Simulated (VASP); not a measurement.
# MnO2 (P4_2/mnm) in VASP: single point with r2SCAN+U

Aim: the single point of MnO2 with r2SCAN+U.

All numbers are computed with VASP 6.6.1; they aren't measurements. Logs are shortened: lines on timing, memory, paths and dates and some standing lists are left out, and cuts for length are marked.

**1. The cell of the first run**

The structure is tetragonal, space group P4_2/mnm (No. 136). The conventional cell has a = 4.396 Å, b = 4.396 Å, c = 2.871 Å, α = 90.00°, β = 90.00°, γ = 90.00°. Within 2.5 Å of Mn (site symmetry mmm) lie 6 O at 1.88 to 1.89 Å. Within 2.5 Å of O (site symmetry m2m) lie 3 Mn at 1.88 to 1.89 Å and 1 O at 2.46 Å.

**2. Single point, r2SCAN+U, collinear spin, ferromagnetic start**

POSCAR

```
MnO2
1.0
    4.3960000000      0.0000000000      0.0000000000
    0.0000000000      4.3960000000      0.0000000000
    0.0000000000      0.0000000000      2.8710000000
Mn O
2 4
Direct
    0.0000000000      0.0000000000      0.0000000000
    0.5000000000      0.5000000000      0.5000000000
    0.3020000000      0.3020000000      0.0000000000
    0.1980000000      0.8020000000      0.5000000000
    0.6980000000      0.6980000000      0.0000000000
    0.8020000000      0.1980000000      0.5000000000
```

INCAR.step1

```
ALGO = Normal
EDIFF = 1E-5
ENCUT = 660
GGA = PE
GGA_COMPAT = F
ISMEAR = 0
ISPIN = 2
LASPH = T
LCHARG = F
LDAU = T
LDAUJ = 0 0
LDAUL = 2 -1
LDAUTYPE = 2
LDAUU = 3.9 0
LMAXMIX = 4
LREAL = F
LWAVE = T
MAGMOM = 4 4 0 0 0 0
NBANDS = 38
NELM = 200
PREC = Accurate
SIGMA = 0.1
```

INCAR.step2

```
ALGO = Normal
EDIFF = 1E-6
ENCUT = 660
GGA_COMPAT = F
ISIF = 2
ISMEAR = 0
ISPIN = 2
ISTART = 1
LASPH = T
LCHARG = T
LDAU = T
LDAUJ = 0 0
LDAUL = 2 -1
LDAUPRINT = 1
LDAUTYPE = 2
LDAUU = 3.9 0
LELF = T
LMAXMIX = 4
LMIXTAU = T
LORBIT = 11
LREAL = F
LVHAR = T
LWAVE = F
MAGMOM = 4 4 0 0 0 0
METAGGA = R2SCAN
NBANDS = 38
NELM = 200
PREC = Accurate
SIGMA = 0.1
```

KPOINTS

```
k-points
0
Gamma
  4 4 6
```

Potentials or basis: VASP PAW PBE potentials, release 64 (Mn_pv, O).

Started as:

```
cat potpaw_PBE.64/Mn_pv/POTCAR potpaw_PBE.64/O/POTCAR > POTCAR
cp INCAR.step1 INCAR
mpirun -np 1 vasp_std > vasp.out
cp INCAR.step2 INCAR
mpirun -np 1 vasp_std > vasp.out
```

OUTCAR:

```text
EDIFF = 1E-6
   ENCUT = 660
   ISIF = 2
   ISMEAR = 0
   ISPIN = 2
   ISTART = 1
   LASPH = T
   LORBIT = 11
   LREAL = F
   METAGGA = R2SCAN
   NELM = 200
   PREC = Accurate

 ion  position               nearest neighbor table
   1  0.000  0.000  0.000-   3 1.88   5 1.88   4 1.89   6 1.89   4 1.89   6 1.89
   2  0.500  0.500  0.500-   4 1.88   6 1.88   5 1.89   3 1.89   3 1.89   5 1.89
   3  0.302  0.302  0.000-   1 1.88   2 1.89   2 1.89
   4  0.198  0.802  0.500-   2 1.88   1 1.89   1 1.89
   5  0.698  0.698  0.000-   1 1.88   2 1.89   2 1.89
   6  0.802  0.198  0.500-   2 1.88   1 1.89   1 1.89

  LATTYP: Found a simple tetragonal cell.
 ALAT       =     4.3960000000
 C/A-ratio  =     0.6530937216

  Lattice vectors:

 A1 = (   4.3960000000,   0.0000000000,   0.0000000000)
 A2 = (   0.0000000000,   4.3960000000,   0.0000000000)
 A3 = (   0.0000000000,   0.0000000000,   2.8710000000)

Analysis of symmetry for initial positions (statically):
=====================================================================
 Subroutine PRICEL returns:
 Original cell was already a primitive cell.

 Routine SETGRP: Setting up the symmetry group for a
 simple tetragonal supercell.

 Subroutine GETGRP returns: Found 16 space group operations
 (whereof  8 operations were pure point group operations)
 out of a pool of 16 trial point group operations.

The static configuration has the point symmetry D_2h.
 The point group associated with its full space group is D_4h.

Analysis of symmetry for dynamics (positions and initial velocities):
=====================================================================
 Subroutine PRICEL returns:
 Original cell was already a primitive cell.

 Routine SETGRP: Setting up the symmetry group for a
 simple tetragonal supercell.

 Subroutine GETGRP returns: Found 16 space group operations
 (whereof  8 operations were pure point group operations)
 out of a pool of 16 trial point group operations.

The dynamic configuration has the point symmetry D_2h.
 The point group associated with its full space group is D_4h.

Analysis of structural, dynamic, and magnetic symmetry:
=====================================================================
 Subroutine PRICEL returns:
 Original cell was already a primitive cell.

 Routine SETGRP: Setting up the symmetry group for a
 simple tetragonal supercell.

 Subroutine GETGRP returns: Found 16 space group operations
 (whereof  8 operations were pure point group operations)
 out of a pool of 16 trial point group operations.

The overall configuration has the point symmetry D_2h.
 The point group associated with its full space group is D_4h.

 Subroutine INISYM returns: Found 16 space group operations
 (whereof  8 operations are pure point group operations),
 and found     1 'primitive' translations

----------------------------------------------------------------------------------------

                                     Primitive cell

  volume of cell :      55.4815

  direct lattice vectors                    reciprocal lattice vectors
     4.396000000  0.000000000  0.000000000     0.227479527  0.000000000  0.000000000
     0.000000000  4.396000000  0.000000000     0.000000000  0.227479527  0.000000000
     0.000000000  0.000000000  2.871000000     0.000000000  0.000000000  0.348310693

  length of vectors
     4.396000000  4.396000000  2.871000000     0.227479527  0.227479527  0.348310693
[... 157 lines left out ...]
  o =  0.3173  v =  0.0000  0.0000  0.0000  0.0000  0.0000  0.0000 -0.7071 -0.0000  0.7071 -0.0000      0.0000  0.0000  0.0000  0.0000  0.0000  0.0000  0.0000  0.0000  0.0000  0.0000
  o =  0.5079  v =  0.0000  0.7071  0.0000 -0.7071  0.0000  0.0000  0.0000  0.0000  0.0000  0.0000      0.0000  0.0000  0.0000  0.0000  0.0000  0.0000  0.0000  0.0000  0.0000  0.0000
  o =  0.5232  v =  0.8647  0.0000 -0.5022  0.0000 -0.0000  0.0000  0.0000  0.0000  0.0000  0.0000      0.0000  0.0000  0.0000  0.0000  0.0000  0.0000  0.0000  0.0000  0.0000  0.0000
  o =  0.9614  v =  0.5022 -0.0000  0.8647  0.0000  0.0000  0.0000  0.0000  0.0000  0.0000  0.0000      0.0000  0.0000  0.0000  0.0000  0.0000  0.0000  0.0000  0.0000  0.0000  0.0000
  o =  0.9703  v =  0.0000  0.7071  0.0000  0.7071  0.0000  0.0000  0.0000  0.0000  0.0000  0.0000      0.0000  0.0000  0.0000  0.0000  0.0000  0.0000  0.0000  0.0000  0.0000  0.0000
  o =  0.9772  v =  0.0000  0.0000  0.0000  0.0000 -1.0000  0.0000  0.0000  0.0000  0.0000  0.0000      0.0000  0.0000  0.0000  0.0000  0.0000  0.0000  0.0000  0.0000  0.0000  0.0000

atom =   2  type =  1  l = 2

 onsite density matrix

spin component  1

  0.6337  0.0000 -0.1903  0.0000 -0.0000
  0.0000  0.7391  0.0000 -0.2312  0.0000
 -0.1903  0.0000  0.8508  0.0000  0.0000
  0.0000 -0.2312  0.0000  0.7391  0.0000
 -0.0000  0.0000  0.0000  0.0000  0.9772

spin component  2

  0.2293  0.0000  0.1106  0.0000  0.0000
  0.0000  0.2027  0.0000  0.1146  0.0000
  0.1106  0.0000  0.1290  0.0000  0.0000
  0.0000  0.1146  0.0000  0.2027  0.0000
  0.0000  0.0000  0.0000  0.0000  0.0962

 occupancies and eigenvectors

  o =  0.0577  v =  0.0000  0.0000  0.0000  0.0000  0.0000 -0.5418  0.0000  0.8405 -0.0000 -0.0000      0.0000  0.0000  0.0000  0.0000  0.0000  0.0000  0.0000  0.0000  0.0000  0.0000
  o =  0.0881  v =  0.0000  0.0000  0.0000  0.0000  0.0000  0.0000  0.7071 -0.0000 -0.7071 -0.0000      0.0000  0.0000  0.0000  0.0000  0.0000  0.0000  0.0000  0.0000  0.0000  0.0000
  o =  0.0962  v =  0.0000  0.0000  0.0000  0.0000  0.0000 -0.0000  0.0000  0.0000 -0.0000  1.0000      0.0000  0.0000  0.0000  0.0000  0.0000  0.0000  0.0000  0.0000  0.0000  0.0000
  o =  0.3005  v =  0.0000  0.0000  0.0000  0.0000  0.0000 -0.8405 -0.0000 -0.5418 -0.0000 -0.0000      0.0000  0.0000  0.0000  0.0000  0.0000  0.0000  0.0000  0.0000  0.0000  0.0000
  o =  0.3173  v =  0.0000  0.0000  0.0000  0.0000  0.0000  0.0000 -0.7071  0.0000 -0.7071  0.0000      0.0000  0.0000  0.0000  0.0000  0.0000  0.0000  0.0000  0.0000  0.0000  0.0000
  o =  0.5079  v =  0.0000 -0.7071  0.0000 -0.7071  0.0000  0.0000  0.0000  0.0000  0.0000  0.0000      0.0000  0.0000  0.0000  0.0000  0.0000  0.0000  0.0000  0.0000  0.0000  0.0000
  o =  0.5232  v =  0.8647 -0.0000  0.5022  0.0000 -0.0000  0.0000  0.0000  0.0000  0.0000  0.0000      0.0000  0.0000  0.0000  0.0000  0.0000  0.0000  0.0000  0.0000  0.0000  0.0000
  o =  0.9614  v =  0.5022  0.0000 -0.8647  0.0000  0.0000  0.0000  0.0000  0.0000  0.0000  0.0000      0.0000  0.0000  0.0000  0.0000  0.0000  0.0000  0.0000  0.0000  0.0000  0.0000
  o =  0.9703  v =  0.0000 -0.7071  0.0000  0.7071  0.0000  0.0000  0.0000  0.0000  0.0000  0.0000      0.0000  0.0000  0.0000  0.0000  0.0000  0.0000  0.0000  0.0000  0.0000  0.0000
  o =  0.9772  v =  0.0000 -0.0000 -0.0000  0.0000 -1.0000  0.0000  0.0000  0.0000  0.0000  0.0000      0.0000  0.0000  0.0000  0.0000  0.0000  0.0000  0.0000  0.0000  0.0000  0.0000

 number of electron      50.0000009 magnetization       6.0224476

 Free energy of the ion-electron system (eV)
  ---------------------------------------------------
  ext. energy  EPLUGINS =         0.00000000
  ---------------------------------------------------
  free energy    TOTEN  =       -60.28876160 eV

  energy without entropy =      -60.28813554  energy(sigma->0) =      -60.28844857

 E-fermi :   4.7571     XC(G=0): -12.8641

 val. band max:        4.6651167326   @ k =   0.0000   0.0000   0.0000
 cond. band min:       4.8798335941   @ k =   0.2500   0.2500   0.5000
 fundamental gap:      0.2147168615
 Fermi energy:         4.7570531289

 spin component 1

 k-point     1 :       0.0000    0.0000    0.0000
  band No.  band energies     occupation
      1     -48.4329      1.00000
      2     -48.4254      1.00000
      3     -48.4038      1.00000
      4     -48.4038      1.00000
      5     -48.3708      1.00000
      6     -48.3707      1.00000
[... 949 lines left out ...]
     36      18.7696      0.00000
     37      21.2824      0.00000
 Fermi energy:         4.7570531289

 spin component 2

 k-point     1 :       0.0000    0.0000    0.0000
  band No.  band energies     occupation
      1     -43.9812      1.00000
      2     -43.9708      1.00000
      3     -43.9371      1.00000
      4     -43.9371      1.00000
      5     -43.8844      1.00000
      6     -43.8844      1.00000
[... 949 lines left out ...]
     36      19.8173      0.00000
     37      21.6669      0.00000
 [bands above 37 left out]

------------------------ aborting loop because EDIFF is reached ----------------------------------------

  FORCE on cell =-STRESS in cart. coord.  units (eV):
  Direction    XX          YY          ZZ          XY          YZ          ZX
  --------------------------------------------------------------------------------------
  -------------------------------------------------------------------------------------
  Total        1.6108696      1.6108696      2.3524152      0.0000000      0.0000000      0.0000000
  in kB       46.5181468     46.5181468     67.9322501      0.0000000      0.0000000      0.0000000
  external PRESSURE =      53.6561813 kB  Pullay stress =       0.0000000 kB

 VOLUME and BASIS-vectors are now :
 -----------------------------------------------------------------------------
  energy-cutoff  :      660.00
  volume of cell :       55.48
      direct lattice vectors                 reciprocal lattice vectors
     4.396000000  0.000000000  0.000000000     0.227479527  0.000000000  0.000000000
     0.000000000  4.396000000  0.000000000     0.000000000  0.227479527  0.000000000
     0.000000000  0.000000000  2.871000000     0.000000000  0.000000000  0.348310693

 POSITION                                       TOTAL-FORCE (eV/Angst)
 -----------------------------------------------------------------------------------
      0.00000      0.00000      0.00000         0.000000      0.000000     -0.000000
      2.19800      2.19800      1.43550         0.000000      0.000000     -0.000000
      1.32759      1.32759      0.00000         0.345296      0.345296      0.000000
      0.87041      3.52559      1.43550        -0.345296      0.345296      0.000000
      3.06841      3.06841      0.00000        -0.345296     -0.345296     -0.000000
      3.52559      0.87041      1.43550         0.345296     -0.345296     -0.000000
 -----------------------------------------------------------------------------------
    total drift:                                0.000000      0.000000     -0.000000

  FREE ENERGIE OF THE ION-ELECTRON SYSTEM (eV)
  ---------------------------------------------------
  free  energy   TOTEN  =       -60.2887615972 eV

  energy  without entropy=      -60.2881355434  energy(sigma->0) =      -60.28844857

 total charge

# of ion       s       p       d       tot
------------------------------------------
    1        0.388   6.474   4.767  11.629
    2        0.388   6.474   4.767  11.629
    3        1.569   3.519   0.000   5.088
    4        1.569   3.519   0.000   5.088
    5        1.569   3.519   0.000   5.088
    6        1.569   3.519   0.000   5.088
--------------------------------------------------
tot          7.051  27.025   9.535  43.611

 magnetization (x)

# of ion       s       p       d       tot
------------------------------------------
    1        0.018   0.032   3.079   3.128
    2        0.018   0.032   3.079   3.128
    3       -0.002  -0.078   0.000  -0.080
    4       -0.002  -0.078   0.000  -0.080
    5       -0.002  -0.078   0.000  -0.080
    6       -0.002  -0.078   0.000  -0.080
--------------------------------------------------
tot          0.027  -0.248   6.157   5.937
```

Wall time 7.8 min (1 thread of Oxide Virtual Turin-like, shared host); peak memory 0.26 GiB.

Results:

| Property | Result |
| --- | --- |
| Free energy | -60.2888 eV |
| Pressure | 5.4 GPa |
| Largest force | 0.488 eV/Å |
| Band gap on the k mesh | zero (filled and empty bands overlap) |
| Net moment | 6.02 μB per cell |
| Site moments | Mn +3.13; O -0.08 μB |
| Valence electrons inside the program's atomic spheres | Mn 11.63; O 5.09 |

Forces in eV/Å, atoms in the order of the input:
```
Mn   0.000  0.000  0.000
Mn   0.000  0.000  0.000
O    0.345  0.345  0.000
O   -0.345  0.345  0.000
O   -0.345 -0.345  0.000
O    0.345 -0.345  0.000
```

Eigenvalues of the final occupation matrices:
```
    site  spin  trace               eigenvalues
site 1 d     1   3.94  0.51 0.52 0.96 0.97 0.98
site 1 d     2   0.86  0.06 0.09 0.10 0.30 0.32
site 2 d     1   3.94  0.51 0.52 0.96 0.97 0.98
site 2 d     2   0.86  0.06 0.09 0.10 0.30 0.32
```

Caveat: the k points lie up to 0.36 Å⁻¹ apart; the PAW data sets were made with another functional, which shifts forces and pressure a little; the run started ferromagnetic, and an antiferromagnetic order may lie lower in energy. The state reached can hang on the start; a lower one may exist.

The gap in the log of VASP goes by the Fermi energy; the results here count the filled bands.